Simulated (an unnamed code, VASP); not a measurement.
PdAuN in VASP and in the unnamed code

```
Pd Au N
1.0
     3.86085    0.00000    0.00000
     0.00000    3.86085    0.00000
     0.00000    0.00000    3.65668
Pd Au N
1 1 1
Direct
  0.50000 0.50000 0.00000
  0.00000 0.00000 0.00000
  0.50000 0.50000 0.50000
```

Alike in both runs: functional PBE; k mesh 12 × 12 × 12; occupations gaussian, width 0.1 eV; no spin polarisation.

The unnamed code relaxed the structure, and its values are those at the end. VASP's run is a single point on that final structure, the one shown.

|  | VASP | unnamed code |
| --- | --- | --- |
| version | VASP 6.6.1 | unnamed code |
| potentials or method | VASP PAW PBE potentials, release 64 (Pd, Au, N) | scalar-relativistic, plane waves, PAW |
| plane-wave cutoff (eV) | 600 | 420 |
| valence electrons in the cell | 26 | 42 |

The unnamed code gave:

* gap on the k mesh at the Fermi level (eV): none
* pressure (GPa): 0.0

Problem. Which values does VASP return?

Solution. gap on the k mesh at the Fermi level (eV): none; pressure (GPa): -0.6.

A gap of «none» marks a metal or a gap that the smearing closes. The functional is the same, so the differences come from potentials, cutoffs and numerics. VASP's potentials hold 26 valence electrons a cell and the unnamed code's 42, so a difference there can come from the potentials and not from the codes.

Spin-orbit coupling is off throughout.

How long it took:

|  | VASP | unnamed code |
| --- | --- | --- |
| wall time | not given | 49 s |
| run on | 1 core | 1 thread |
| processor | virtual AMD Turin | Intel Xeon Platinum 8259CL (Skylake/Cascade Lake) |
| launch command | `mpirun -np 1 vasp_std > vasp.out` | `dft run input.yaml --threads 1 --pin off --max-ram 2048MiB --backend cpu --events-out ev --progress --plain --runs-dir out` |

Each time is that of a single run on a host shared with other jobs, which can slow it. The unnamed code's time covers its whole relaxation, of 4 steps. The unnamed code was a development build. These times show the scale of the cost.
